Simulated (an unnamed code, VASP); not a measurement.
One calculation of As, two programs

```
As
1.0
     4.71807    0.00000    0.00000
    -2.35903    4.08597    0.00000
     0.00000    0.00000    2.75022
As
3
Direct
  0.00000 0.00000 0.00000
  0.33333 0.66667 0.50000
  0.66667 0.33333 0.50000
```

Alike in both runs: task single point; functional PBE; k mesh 10 × 10 × 15; occupations fermi-dirac, width 0.1 eV; no spin polarisation.

```csv
,VASP,unnamed code
version,VASP 6.6.1,unnamed code
potentials or method,"VASP PAW PBE potentials, release 64 (As)","plane waves (420 eV) with PAW, scalar-relativistic"
plane-wave cutoff (eV),520,420
valence electrons in the cell,15,45
```

|  | VASP | unnamed code | unnamed code less VASP |
| --- | --- | --- | --- |
| pressure (GPa) | 8.5 | 8.3 | -0.18 |
| traceless stress, the component that is largest in VASP (GPa) | -0.63 | -0.65 | -0.020 |

VASP's potentials hold 15 valence electrons a cell and the unnamed code's 45, so a difference there can come from the potentials and not from the codes.
